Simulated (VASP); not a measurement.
# Al3Cl (Pm-3m) in VASP: single point with PBE

Aim: the single point of Al3Cl with PBE.

Program: VASP 6.6.1. These are calculated values, not measurements. Logs are shortened: lines on timing, memory, paths and dates and some standing lists are left out, and cuts for length are marked.

## (1) The cell of the first run

Symmetry: Pm-3m, No. 221, cubic system. The conventional cell has a = 4.345 Å, b = 4.345 Å, c = 4.345 Å, α = 90.00°, β = 90.00°, γ = 90.00°. Within 4.0 Å of Cl (site symmetry m-3m) lie 12 Al at 3.07 Å. Al (site symmetry 4/mmm) has 4 Cl at 3.07 Å and 8 Al at 3.07 Å within 4.0 Å.

## (2) Single point, PBE

INCAR

```
PREC = Accurate
ENCUT = 500
EDIFF = 1E-6
ISMEAR = -1
SIGMA = 0.1
LREAL = False
LASPH = True
NELM = 120
ALGO = Normal
ISIF = 2
LWAVE = False
LCHARG = False
GGA = PE
NBANDS = 16
GGA_COMPAT = False
```

KPOINTS

```
Automatic mesh
0
Gamma
  5 5 5
```

POSCAR

```
Al3Cl
1.0
    4.3454051970      0.0000000000      0.0000000000
    0.0000000000      4.3454051970      0.0000000000
    0.0000000000      0.0000000000      4.3454051970
Cl Al
1 3
Direct
    0.0000000000      0.0000000000      0.0000000000
    0.0000000000      0.5000000000      0.5000000000
    0.5000000000      0.0000000000      0.5000000000
    0.5000000000      0.5000000000      0.0000000000
```

Potentials or basis: VASP PAW PBE potentials, release 64 (Cl, Al).

Launch:

```sh
> cat potpaw_PBE.64/Cl/POTCAR potpaw_PBE.64/Al/POTCAR > POTCAR
> mpirun -np 1 vasp_std > vasp.out
```

OUTCAR:

```text
PREC = Accurate
   ENCUT = 500
   EDIFF = 1E-6
   ISMEAR = -1
   LREAL = False
   LASPH = True
   NELM = 120
   ISIF = 2
   GGA = PE

 ion  position               nearest neighbor table
   1  0.000  0.000  0.000-
   2  0.000  0.500  0.500-   3 3.07   4 3.07   4 3.07   3 3.07   3 3.07   4 3.07   4 3.07   3 3.07

   3  0.500  0.000  0.500-   2 3.07   4 3.07   4 3.07   2 3.07   4 3.07   4 3.07   2 3.07   2 3.07

   4  0.500  0.500  0.000-   2 3.07   3 3.07   2 3.07   3 3.07   3 3.07   3 3.07   2 3.07   2 3.07

  LATTYP: Found a simple cubic cell.
 ALAT       =     4.3454051970

  Lattice vectors:

 A1 = (   4.3454051970,   0.0000000000,   0.0000000000)
 A2 = (   0.0000000000,   4.3454051970,   0.0000000000)
 A3 = (   0.0000000000,   0.0000000000,   4.3454051970)

Analysis of symmetry for initial positions (statically):
=====================================================================
 Subroutine PRICEL returns:
 Original cell was already a primitive cell.

 Routine SETGRP: Setting up the symmetry group for a
 simple cubic supercell.

 Subroutine GETGRP returns: Found 48 space group operations
 (whereof 48 operations were pure point group operations)
 out of a pool of 48 trial point group operations.

The static configuration has the point symmetry O_h .

Analysis of symmetry for dynamics (positions and initial velocities):
=====================================================================
 Subroutine PRICEL returns:
 Original cell was already a primitive cell.

 Routine SETGRP: Setting up the symmetry group for a
 simple cubic supercell.

 Subroutine GETGRP returns: Found 48 space group operations
 (whereof 48 operations were pure point group operations)
 out of a pool of 48 trial point group operations.

The dynamic configuration has the point symmetry O_h .

 Subroutine INISYM returns: Found 48 space group operations
 (whereof 48 operations are pure point group operations),
 and found     1 'primitive' translations

----------------------------------------------------------------------------------------

                                     Primitive cell

  volume of cell :      82.0523

  direct lattice vectors                    reciprocal lattice vectors
     4.345405197  0.000000000  0.000000000     0.230128136  0.000000000  0.000000000
     0.000000000  4.345405197  0.000000000     0.000000000  0.230128136  0.000000000
[... 74 lines left out ...]
   EDIFF  = 0.1E-05   stopping-criterion for ELM
   LREAL  =      F    real-space projection
   EDIFFG = 0.1E-04   stopping-criterion for IOM
   NSW    =      0    number of steps for IOM
   IBRION =     -1    ionic relax: 0-MD 1-quasi-New 2-CG
   NFREE  =      0    steps in history (QN), initial steepest desc. (CG)
   ISIF   =      2    stress and relaxation
   ISYM   =      2    0-nonsym 1-usesym 2-fastsym
   POTIM  = 0.5000    time-step for ionic-motion
   TEBEG  =    0.0;   TEEND  =   0.0 temperature during run
   PSTRESS=    0.0 pullay stress
   NELECT =      16.0000    total number of electrons
   NUPDOWN=      -1.0000    fix difference up-down
   EMIN   =  10.00;   EMAX   =-10.00  energy-range for DOS
   EFERMI =   0.00;   METHOD = LEGACY
   ISMEAR =    -1;   SIGMA  =   0.10  broadening in eV -4-tet -1-fermi 0-gaus
   EFERMI_NEDOS =   21; number of points for ismear=-14 and -15
   IALGO  =     38    algorithm
   IMIX   =      4    mixing-type and parameters
     AMIX     =   0.40;   BMIX     =  1.00
     AMIX_MAG =   1.60;   BMIX_MAG =  1.00
  volume/ion in A,a.u.               =      20.51       138.43
  Fermi-wavevector in a.u.,A,eV,Ry     =   0.949331  1.793976 12.261982  0.901230
  Thomas-Fermi vector in A             =   2.077604
   LORBIT       =      0    0 simple, 1 ext, 2 COOP (PROOUT), +10 PAW based schemes
   GGA     = PE    functional components
   LHFCALC =     F    Hartree Fock is set to
   AEXX    =    0.0000 exact exchange contribution
   IVDW    =     0    specifies the selected vdW correction
   LEPSILON=     F    determine dielectric tensor
   LRPA    =     F    only Hartree local field effects (RPA)
 non-spin polarized calculation
  energy-cutoff  :      500.00
  volume of cell :       82.05
 maximum number of plane-waves:      2103
 NGX is ok and might be reduce to    32

 number of electron      16.0000005 magnetization

 Free energy of the ion-electron system (eV)
  ---------------------------------------------------
  ext. energy  EPLUGINS =         0.00000000
  ---------------------------------------------------
  free energy    TOTEN  =       -12.03714066 eV

  energy without entropy =      -11.95406341  energy(sigma->0) =      -11.99560204

 E-fermi :   5.8787     XC(G=0):  -9.4856

 val. band max:        5.8761851645   @ k =   0.4000   0.4000   0.2000
 cond. band min:       5.9882624591   @ k =   0.2000   0.2000   0.0000
 fundamental gap:      0.1120772946
 Fermi energy:         5.8786881418

 k-point     1 :       0.0000    0.0000    0.0000
  band No.  band energies     occupation
      1     -10.8240      2.00000
      2      -1.7978      2.00000
      3       0.5181      2.00000
      4       0.5181      2.00000
      5       0.5181      2.00000
      6       4.3463      2.00000
[... 167 lines left out ...]
      3      -0.3600      2.00000
      4      -0.3600      2.00000
      5       1.4194      2.00000
      6       2.2214      2.00000
[... 8 lines left out ...]
     15      13.9340      0.00000
     16      14.5220      0.00000

------------------------ aborting loop because EDIFF is reached ----------------------------------------

  FORCE on cell =-STRESS in cart. coord.  units (eV):
  Direction    XX          YY          ZZ          XY          YZ          ZX
  --------------------------------------------------------------------------------------
  -------------------------------------------------------------------------------------
  Total       -0.0065168     -0.0065168     -0.0065168     -0.0000000      0.0000000      0.0000000
  in kB       -0.1272481     -0.1272481     -0.1272481     -0.0000000      0.0000000      0.0000000
  external PRESSURE =      -0.1272481 kB  Pullay stress =       0.0000000 kB

 VOLUME and BASIS-vectors are now :
 -----------------------------------------------------------------------------
  energy-cutoff  :      500.00
  volume of cell :       82.05
      direct lattice vectors                 reciprocal lattice vectors
     4.345405197  0.000000000  0.000000000     0.230128136  0.000000000  0.000000000
     0.000000000  4.345405197  0.000000000     0.000000000  0.230128136  0.000000000
     0.000000000  0.000000000  4.345405197     0.000000000  0.000000000  0.230128136

 POSITION                                       TOTAL-FORCE (eV/Angst)
 -----------------------------------------------------------------------------------
      0.00000      0.00000      0.00000         0.000000      0.000000      0.000000
      0.00000      2.17270      2.17270         0.000000      0.000000      0.000000
      2.17270      0.00000      2.17270         0.000000      0.000000      0.000000
      2.17270      2.17270      0.00000         0.000000      0.000000      0.000000
 -----------------------------------------------------------------------------------
    total drift:                               -0.000000      0.000000     -0.000000

  FREE ENERGIE OF THE ION-ELECTRON SYSTEM (eV)
  ---------------------------------------------------
  free  energy   TOTEN  =       -12.0371406639 eV

  energy  without entropy=      -11.9540634096  energy(sigma->0) =      -11.99560204
```

Run time: 14 s. Hardware: 1 thread of Intel Xeon 8481C, shared host; peak memory 0.17 GiB.

Results:

- Free energy: -12.0371 eV
- Pressure: 0.0 GPa
- Band gap on the k mesh: zero (bands 8 and 9 overlap by 0.76 eV)

The gap in the log of VASP goes by the Fermi energy; the results here count the filled bands.